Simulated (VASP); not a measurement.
## HgTe: single point with PBE

Crystal: HgTe.

```xyz
2
Lattice="0.0000 3.3592 3.3592 3.3592 0.0000 3.3592 3.3592 3.3592 0.0000" Properties=species:S:1:pos:R:3 pbc="T T T"
Hg    0.0000    0.0000    0.0000
Te    1.6796    1.6796    1.6796
```

```yaml
Program: VASP 6.6.1
Task: single point
Functional: PBE
Potentials_or_basis: VASP PAW PBE potentials, release 64 (Hg, Te)
Cutoff: 500 eV
k_mesh: 12 × 12 × 12
Occupations: gaussian, width 0.1 eV
Spin: no spin polarisation
```

| Item | Value |
| --- | --- |
| Pressure | -0.9 GPa |
| Band gap on the k mesh | zero (filled and empty bands touch) |

Levels at points of the mesh, in eV from the Fermi level:
| k point | band 5 | band 6 | band 7 | band 8 | band 9 | band 10 | band 11 | band 12 | band 13 | band 14 |
| --- | --- | --- | --- | --- | --- | --- | --- | --- | --- | --- |
| (0.00, 0.00, 0.00) | -6.42 | -6.42 | -1.06 | -0.07 | -0.07 | -0.07 | 4.34 | 4.34 | 4.34 | 6.43 |
| (0.50, 0.00, 0.00) | -6.40 | -6.19 | -4.85 | -0.85 | -0.85 | 0.62 | 5.06 | 5.06 | 6.67 | 7.66 |
| (0.50, 0.50, 0.00) | -6.37 | -6.08 | -4.90 | -1.89 | -1.89 | 1.83 | 2.71 | 7.75 | 8.31 | 8.31 |

Wall time 44 s on 1 thread of Intel Xeon 8481C, with other jobs on the host, peak memory 0.26 GiB.

Caveat: semilocal functionals underestimate gaps, and a narrow one can read as zero; spin-orbit coupling is left out, which moves the levels of the heavy elements.
